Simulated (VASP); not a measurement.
# Zn25O24 (a cell with a defect) in VASP: a series of runs, part 2 of 2

VASP 6.6.1. The steps go on from the part before.

**3. Single point, PBE (with an interstitial atom, then relaxed in part)**

The input, INCAR:

```
PREC = Accurate
ENCUT = 520
EDIFF = 1E-6
ISMEAR = 0
SIGMA = 0.01
LREAL = Auto
LASPH = True
NELM = 100
ALGO = Normal
ISIF = 2
LWAVE = False
LCHARG = False
GGA = PE
NBANDS = 252
NELECT = 442.0
LUSENCCL = False
```

The input, KPOINTS:

```
Automatic mesh
0
Gamma
  2 2 2
  0.5 0.5 0.5
```

The input, POSCAR:

```
Zn25O24
1.0
   -3.2793907958      5.6800714764      5.2932332175
   -3.2793907959     -5.6800714763      5.2932332175
    6.5587815918     -0.0000000001      5.2932332175
Zn O
25 24
Direct
    0.3358040918      0.6660451939      0.5065900110
    0.6660451939      0.5065900110      0.3358040918
   -0.0005262721      0.8316245234      0.6705823009
    0.1673875848      0.4885153500      0.8295938412
    0.4885153500      0.8295938412      0.1673875848
    0.1721802927     -0.0034792735      0.3532877899
    0.5065900110      0.3358040918      0.6660451939
    0.8316245234      0.6705823009     -0.0005262721
    0.8295938412      0.1673875848      0.4885153500
    0.3532877899      0.1721802927     -0.0034792735
    0.6705823009     -0.0005262721      0.8316245234
   -0.0034792735      0.3532877899      0.1721802927
    0.3410335868      0.4945469728      0.1719354342
    0.6748521877      0.3350820920      0.0013587178
    0.0013587178      0.6748521877      0.3350820920
    0.1719354342      0.3410335868      0.4945469728
    0.5087449608      0.6626237282      0.8342559114
    0.1751787953      0.7959508849     -0.0122681835
    0.4945469728      0.1719354342      0.3410335868
    0.8342559114      0.5087449608      0.6626237282
    0.7959508849     -0.0122681835      0.1751787953
    0.3350820920      0.0013587178      0.6748521877
    0.6626237282      0.8342559114      0.5087449608
   -0.0122681835      0.1751787953      0.7959508849
    0.0605400822      0.0605400822      0.0605400822
    0.4576141599      0.7939367956      0.6348610278
    0.7939367956      0.6348610278      0.4576141599
    0.1236745623      0.9625205839      0.8045497680
    0.3034438485      0.6046243474      0.9568750754
    0.6046243474      0.9568750754      0.3034438485
    0.2907066429      0.1289160305      0.4686980058
    0.6348610278      0.4576141599      0.7939367956
    0.9625205839      0.8045497680      0.1236745623
    0.9568750754      0.3034438485      0.6046243474
    0.4686980058      0.2907066429      0.1289160305
    0.8045497680      0.1236745623      0.9625205839
    0.1289160305      0.4686980058      0.2907066429
    0.4567118910      0.6274466717      0.2969264835
    0.7920017313      0.4670545739      0.1280631506
    0.1280631506      0.7920017313      0.4670545739
    0.2969264835      0.4567118910      0.6274466717
    0.6247271948      0.7978985849      0.9642908735
    0.2790673027      0.9627603046      0.1231142291
    0.6274466717      0.2969264835      0.4567118910
    0.9642908735      0.6247271948      0.7978985849
    0.9627603046      0.1231142291      0.2790673027
    0.4670545739      0.1280631506      0.7920017313
    0.7978985849      0.9642908735      0.6247271948
    0.1231142291      0.2790673027      0.9627603046
```

Potentials or basis: VASP PAW PBE potentials, release 64 (Zn, O).

Run with:

```
> cat potpaw_PBE.64/Zn/POTCAR potpaw_PBE.64/O/POTCAR > POTCAR
> mpirun -np 1 vasp_std > vasp.out
```

OUTCAR:

```text
PREC = Accurate
   ENCUT = 520
   EDIFF = 1E-6
   ISMEAR = 0
   LREAL = Auto
   LASPH = True
   NELM = 100
   ISIF = 2
   GGA = PE
   NELECT = 442.0

 ion  position               nearest neighbor table
   1  0.336  0.666  0.507-  41 1.99  38 2.00  26 2.00  40 2.00
   2  0.666  0.507  0.336-  38 1.99  44 2.00  27 2.00  39 2.00
   3  0.999  0.832  0.671-  40 1.98  45 1.99  48 1.99  28 2.06
   4  0.167  0.489  0.830-  41 1.96  45 2.00  29 2.01  49 2.05  18 3.03
   5  0.489  0.830  0.167-  38 1.96  42 2.00  30 2.01  43 2.05  21 3.03
   6  0.172  0.997  0.353-  31 1.94  40 1.94  46 2.09  43 2.10  25 2.71
   7  0.507  0.336  0.666-  44 1.99  41 2.00  32 2.00  47 2.00
   8  0.832  0.671  0.999-  39 1.98  42 1.99  45 1.99  33 2.06
   9  0.830  0.167  0.489-  44 1.96  48 2.00  34 2.01  46 2.05  24 3.03
  10  0.353  0.172  0.997-  35 1.94  47 1.94  43 2.09  49 2.10  25 2.71
  11  0.671  0.999  0.832-  47 1.98  48 1.99  42 1.99  36 2.06
  12  0.997  0.353  0.172-  37 1.94  39 1.94  49 2.09  46 2.10  25 2.71
  13  0.341  0.495  0.172-  38 1.98  35 1.99  37 1.99  29 2.00
  14  0.675  0.335  0.001-  32 1.99  39 1.99  35 2.00  36 2.04
[... 536 lines left out ...]
 k-point     2 :      -0.2500    0.2500    0.2500
  band No.  band energies     occupation
      1     -16.8600      2.00000
      2     -16.6097      2.00000
      3     -16.5658      2.00000
      4     -16.5297      2.00000
      5     -16.4070      2.00000
      6     -16.3729      2.00000
[... 225 lines left out ...]
    232       6.5855      0.00000
    233       6.6613      0.00000
 [bands above 233 left out]

------------------------ aborting loop because EDIFF is reached ----------------------------------------

  FORCE on cell =-STRESS in cart. coord.  units (eV):
  Direction    XX          YY          ZZ          XY          YZ          ZX
  --------------------------------------------------------------------------------------
  -------------------------------------------------------------------------------------
  Total       -2.7352970     -2.7352970     -4.2245749      0.0000002     -0.0000000     -0.0000000
  in kB       -7.4079120     -7.4079120    -11.4412729      0.0000005     -0.0000000     -0.0000000
  external PRESSURE =      -8.7523656 kB  Pullay stress =       0.0000000 kB

 VOLUME and BASIS-vectors are now :
 -----------------------------------------------------------------------------
  energy-cutoff  :      520.00
  volume of cell :      591.59
      direct lattice vectors                 reciprocal lattice vectors
    -3.279390796  5.680071476  5.293233218    -0.050822448  0.088027061  0.062973483
    -3.279390796 -5.680071476  5.293233218    -0.050822448 -0.088027061  0.062973483
     6.558781592 -0.000000000  5.293233218     0.101644895 -0.000000000  0.062973483

 POSITION                                       TOTAL-FORCE (eV/Angst)
 -----------------------------------------------------------------------------------
      0.03716     -1.87579      7.98452        -0.000845     -0.001350      0.001349
     -1.64306      0.90572      7.98452        -0.000747      0.001407      0.001349
     -1.60668      0.95340     13.24198         0.001613     -0.003245      0.005032
      3.29016     -1.82403      7.86308         0.024363      0.003635     -0.005936
     -3.22474     -1.93735      7.86308        -0.009033     -0.022917     -0.005936
     -1.51549     -4.68231      8.05624        -0.025362     -0.013080     -0.020869
[... 41 lines left out ...]
     -1.68146     -0.94512     12.63451        -0.004889     -0.001581      0.005615
      4.99562     -0.88582      7.22496        -0.029978     -0.019715      0.018103
 -----------------------------------------------------------------------------------
    total drift:                                0.000000      0.000001      0.020642

  FREE ENERGIE OF THE ION-ELECTRON SYSTEM (eV)
  ---------------------------------------------------
  free  energy   TOTEN  =      -218.1334422069 eV

  energy  without entropy=     -218.1334422069  energy(sigma->0) =     -218.13344221
```

OSZICAR:

```text
N       E                     dE             d eps       ncg     rms          rms(c)
DAV:   1     0.649772369263E+04    0.64977E+04   -0.19116E+05  1008   0.257E+03
DAV:   2     0.137007576738E+04   -0.51276E+04   -0.49517E+04  1008   0.718E+02
DAV:   3    -0.488557145889E+02   -0.14189E+04   -0.13542E+04  1036   0.290E+02
[... 12 lines left out ...]
DAV:  16    -0.218133481708E+03   -0.30922E-05   -0.17901E-04  1376   0.667E-02    0.538E-02
DAV:  17    -0.218133438177E+03    0.43531E-04   -0.16105E-04  1656   0.889E-02    0.198E-02
DAV:  18    -0.218133441370E+03   -0.31930E-05   -0.65585E-05  1192   0.234E-02    0.782E-03
DAV:  19    -0.218133443017E+03   -0.16469E-05   -0.11290E-05  1192   0.205E-02    0.952E-03
DAV:  20    -0.218133442207E+03    0.81004E-06   -0.33830E-06   840   0.111E-02
   1 F= -.21813344E+03 E0= -.21813344E+03  d E =-.455296E-71
```

Wall time 2.8 min (1 × NVIDIA H100 80GB with 1 thread of AMD EPYC 7R13 (Zen 3), shared host); peak memory 1.6 GiB.

What came out:

* Free energy: -218.1334 eV
* Largest force: 0.063 eV/Å

Forces on the atoms (eV/Å):
```
Zn  -0.001 -0.001  0.001
Zn  -0.001  0.001  0.001
Zn   0.002 -0.003  0.005
Zn   0.024  0.004 -0.006
Zn  -0.009 -0.023 -0.006
Zn  -0.025 -0.013 -0.021
Zn   0.002  0.000  0.001
Zn  -0.004  0.000  0.005
Zn  -0.015  0.019 -0.006
Zn   0.024 -0.015 -0.021
Zn   0.002  0.003  0.005
Zn   0.001  0.029 -0.021
Zn  -0.001  0.003 -0.002
Zn   0.006  0.007 -0.005
Zn  -0.010  0.002 -0.005
Zn  -0.002 -0.003 -0.002
Zn   0.006 -0.003  0.004
Zn  -0.001 -0.028  0.013
Zn   0.003  0.000 -0.002
Zn  -0.001  0.007  0.004
Zn  -0.024  0.014  0.013
Zn   0.003 -0.009 -0.005
Zn  -0.005 -0.004  0.004
Zn   0.024  0.013  0.013
Zn   0.000  0.000 -0.056
O    0.008 -0.008 -0.003
O   -0.011 -0.003 -0.003
O    0.003 -0.002  0.008
O    0.000  0.061 -0.013
O    0.053 -0.031 -0.013
O    0.009  0.003  0.021
O    0.003  0.011 -0.003
O   -0.004 -0.002  0.008
O   -0.053 -0.030 -0.013
O   -0.007  0.006  0.021
O    0.000  0.004  0.008
O   -0.002 -0.010  0.021
O    0.014  0.002 -0.003
O    0.003 -0.018 -0.005
O    0.015  0.012 -0.005
O   -0.009  0.011 -0.003
O    0.004 -0.003  0.006
O   -0.002  0.036  0.018
O   -0.005 -0.013 -0.003
O    0.001  0.005  0.006
O    0.032 -0.016  0.018
O   -0.017  0.007 -0.005
O   -0.005 -0.002  0.006
O   -0.030 -0.020  0.018
```

Levels at points of the mesh, in eV from the Fermi level:
| k point | band 219 | band 220 | band 221 | band 222 | band 223 | band 224 |
| --- | --- | --- | --- | --- | --- | --- |
| (0.25, 0.25, 0.25) | -0.51 | -0.14 | -0.13 | 1.71 | 3.49 | 3.60 |

Caveat: the cell carries a net charge on a neutralising background, which shifts energy and pressure; the cell differs from its parent crystal (with an interstitial atom, then relaxed in part); the cell is charged against a uniform background, so pressure and absolute levels hang on convention.

**4. Single point, PBE, collinear spin (with an interstitial atom, then relaxed in part)**

The input, INCAR:

```
SYSTEM = Zn25O24
PREC     = Accurate       ! precision mode
ENCUT    = 520            ! plane-wave cutoff, eV
EDIFF    = 1E-7           ! SCF threshold, eV
ISMEAR   = 0              ! smearing method
SIGMA    = 0.01           ! smearing width, eV
LREAL    = Auto         
LASPH    = .TRUE.         ! aspherical terms in the spheres
NELM     = 150            ! most SCF steps
ALGO     = Normal         ! electronic algorithm
ISIF     = 2              ! what is computed and relaxed
LWAVE    = .FALSE.        ! write WAVECAR
LCHARG   = .TRUE.         ! write CHGCAR
ISPIN    = 2              ! spin polarisation
MAGMOM   = 0 0 0 0 0 0.1 0 0 0 0.1 0 0.1 0 0 0 0 0 0.1 0 0 0.1 0 0 0.1 0.1 0 0 0 0 0 0 0 0 0 0 0 0 0 0 0 0 0 0.1 0 0 0.1 0 0 0.1 ! initial moments
LORBIT   = 11             ! projections on sites
GGA      = PE             ! functional
LELF     = .TRUE.         ! ELF
LVHAR    = .TRUE.       
NBANDS   = 256            ! bands
NELECT   = 443.0        
LUSENCCL = .FALSE.
```

KPOINTS is that of step 3.

The input, POSCAR:

```
Zn25O24
1.0
   -3.2793907958      5.6800714764      5.2932332175
   -3.2793907959     -5.6800714763      5.2932332175
    6.5587815918     -0.0000000001      5.2932332175
Zn O
25 24
Direct
    0.3356442126      0.6661347266      0.5062187272
    0.6661347266      0.5062187272      0.3356442126
   -0.0005001409      0.8319586599      0.6705960563
    0.1671105241      0.4888855671      0.8296829589
    0.4888855671      0.8296829589      0.1671105241
    0.1721908734     -0.0032540864      0.3531247290
    0.5062187272      0.3356442126      0.6661347266
    0.8319586599      0.6705960563     -0.0005001409
    0.8296829589      0.1671105241      0.4888855671
    0.3531247290      0.1721908734     -0.0032540864
    0.6705960563     -0.0005001409      0.8319586599
   -0.0032540864      0.3531247290      0.1721908734
    0.3406621161      0.4947898864      0.1717066695
    0.6747643951      0.3349750979      0.0011237112
    0.0011237112      0.6747643951      0.3349750979
    0.1717066695      0.3406621161      0.4947898864
    0.5085461486      0.6628520521      0.8341336709
    0.1752464600      0.7967207859     -0.0119329216
    0.4947898864      0.1717066695      0.3406621161
    0.8341336709      0.5085461486      0.6628520521
    0.7967207859     -0.0119329216      0.1752464600
    0.3349750979      0.0011237112      0.6747643951
    0.6628520521      0.8341336709      0.5085461486
   -0.0119329216      0.1752464600      0.7967207859
    0.0608600110      0.0608600110      0.0608600110
    0.4576540560      0.7936960256      0.6343606629
    0.7936960256      0.6343606629      0.4576540560
    0.1241580596      0.9622314351      0.8033984641
    0.3035479542      0.6047792437      0.9566944537
    0.6047792437      0.9566944537      0.3035479542
    0.2911465606      0.1290088265      0.4687177567
    0.6343606629      0.4576540560      0.7936960256
    0.9622314351      0.8033984641      0.1241580596
    0.9566944537      0.3035479542      0.6047792437
    0.4687177567      0.2911465606      0.1290088265
    0.8033984641      0.1241580596      0.9622314351
    0.1290088265      0.4687177567      0.2911465606
    0.4569320515      0.6272239327      0.2968327308
    0.7918208475      0.4668289909      0.1279853807
    0.1279853807      0.7918208475      0.4668289909
    0.2968327308      0.4569320515      0.6272239327
    0.6247788495      0.7974228042      0.9639343913
    0.2800563384      0.9628500408      0.1236236964
    0.6272239327      0.2968327308      0.4569320515
    0.9639343913      0.6247788495      0.7974228042
    0.9628500408      0.1236236964      0.2800563384
    0.4668289909      0.1279853807      0.7918208475
    0.7974228042      0.9639343913      0.6247788495
    0.1236236964      0.2800563384      0.9628500408
```

Run with:

```
> cat potpaw_PBE.64/Zn/POTCAR potpaw_PBE.64/O/POTCAR > POTCAR
> mpirun -np 1 vasp_std > vasp.out
```

It took 4.9 min on 1 × NVIDIA H100 80GB with 1 thread of AMD EPYC 7R13 (Zen 3), shared host; peak memory 1.8 GiB.

The run converged. Its results:

```yaml
Free_energy: -215.3221 eV
Largest_force: 0.062 eV/Å
Net_moment: 0.50 μB per cell
Valence_electrons_inside_the_program's_atomic_spheres: Zn 10.80, 10.79, 10.78, 10.82, 10.81 (each value once); O 4.99, 4.97, 5.00, 4.98 (each value once)
```

Forces on the atoms (eV/Å):
```
Zn  -0.001  0.001  0.001
Zn   0.001  0.000  0.001
Zn   0.001 -0.002  0.006
Zn   0.019  0.003 -0.005
Zn  -0.007 -0.018 -0.005
Zn  -0.017 -0.009 -0.014
Zn   0.000 -0.001  0.001
Zn  -0.002  0.000  0.006
Zn  -0.012  0.015 -0.005
Zn   0.016 -0.010 -0.014
Zn   0.001  0.002  0.006
Zn   0.001  0.019 -0.014
Zn  -0.001  0.001  0.001
Zn   0.004  0.006 -0.004
Zn  -0.007  0.000 -0.004
Zn  -0.001 -0.001  0.001
Zn   0.005 -0.002  0.007
Zn   0.000 -0.019  0.015
Zn   0.001  0.000  0.001
Zn  -0.001  0.006  0.007
Zn  -0.017  0.009  0.015
Zn   0.004 -0.006 -0.004
Zn  -0.004 -0.004  0.007
Zn   0.017  0.010  0.015
Zn   0.000  0.000 -0.030
O    0.007 -0.007 -0.004
O   -0.009 -0.002 -0.004
O    0.000 -0.004 -0.005
O    0.000  0.060 -0.017
O    0.052 -0.030 -0.017
O    0.006  0.004  0.021
O    0.002  0.009 -0.004
O   -0.003  0.002 -0.005
O   -0.052 -0.030 -0.017
O   -0.007  0.003  0.021
O    0.003  0.002 -0.005
O    0.001 -0.007  0.021
O    0.011  0.002 -0.002
O    0.002 -0.018 -0.005
O    0.015  0.010 -0.005
O   -0.008  0.009 -0.002
O    0.004 -0.007  0.003
O   -0.001  0.037  0.011
O   -0.004 -0.011 -0.002
O    0.003  0.007  0.003
O    0.032 -0.018  0.011
O   -0.016  0.007 -0.005
O   -0.008 -0.001  0.003
O   -0.031 -0.019  0.011
```

Levels at points of the mesh, in eV from the Fermi level:
Spin up:
```csv
k point,band 219,band 220,band 221,band 222,band 223,band 224,band 225,band 226
"(0.25, 0.25, 0.25)",-2.36,-1.99,-1.98,-0.18,1.59,1.71,1.83,2.34
```
Spin down:
```tsv
k point	band 219	band 220	band 221	band 222	band 223	band 224
(0.25, 0.25, 0.25)	-2.35	-1.97	-1.96	-0.15	1.62	1.74
```

Caveat: the k points lie up to 0.38 Å⁻¹ apart; the cell carries a net charge on a neutralising background, which shifts energy and pressure; the cell differs from its parent crystal (with an interstitial atom, then relaxed in part); the cell is charged against a uniform background, so pressure and absolute levels hang on convention.
